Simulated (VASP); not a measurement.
A run of VASP 6.6.1:

INCAR

```
ALGO = Normal
EDIFF = 1E-6
EDIFFG = -0.01
ENCUT = 520
GGA = PE
IBRION = 2
ISIF = 2
ISMEAR = 1
KPAR = 4
LASPH = True
LCHARG = False
LREAL = False
LWAVE = False
NELM = 80
NSW = 100
PREC = Accurate
SIGMA = 0.0216
```

File KPOINTS:

```
k-points
0
Gamma
  5 5 5
```

POSCAR

```
CdBi2As4
1.0
    0.0000000000      5.8095410000      0.0000000000
    5.8095410000      0.0000000000      0.0000000000
    2.9047700000      2.9047700000     -5.8053270000
Cd Bi As
1 2 4
Direct
    0.0000000000      0.0000000000      0.0000000000
    0.5000000000      0.5000000000      0.0000000000
    0.7500000000      0.2500000000      0.5000000000
    0.3700000000      0.3900000000      0.7400000000
    0.6100000000      0.1100000000      0.2600000000
    0.8900000000      0.8700000000      0.7400000000
    0.1300000000      0.6300000000      0.2600000000
```

Potentials or basis: VASP PAW PBE potentials, release 64 (Cd, Bi_d, As).

Launch:

```sh
$ cat potpaw_PBE.64/Cd/POTCAR potpaw_PBE.64/Bi_d/POTCAR potpaw_PBE.64/As/POTCAR > POTCAR
$ mpirun -np 4 vasp_std > vasp.out
```

Hardware: 4 MPI ranks on Intel(R) Xeon(R) Platinum 8259CL CPU @ 2.50GHz (Skylake/Cascade Lake) (shared host).

Task: How long does it take, and how much memory?

Result: Wall time 6.5 min on 4 MPI ranks on Intel(R) Xeon(R) Platinum 8259CL CPU @ 2.50GHz (Skylake/Cascade Lake), with other jobs on the host, peak memory 0.46 GiB a rank. Counts: scf iterations 106, k points 21, ion steps 15.
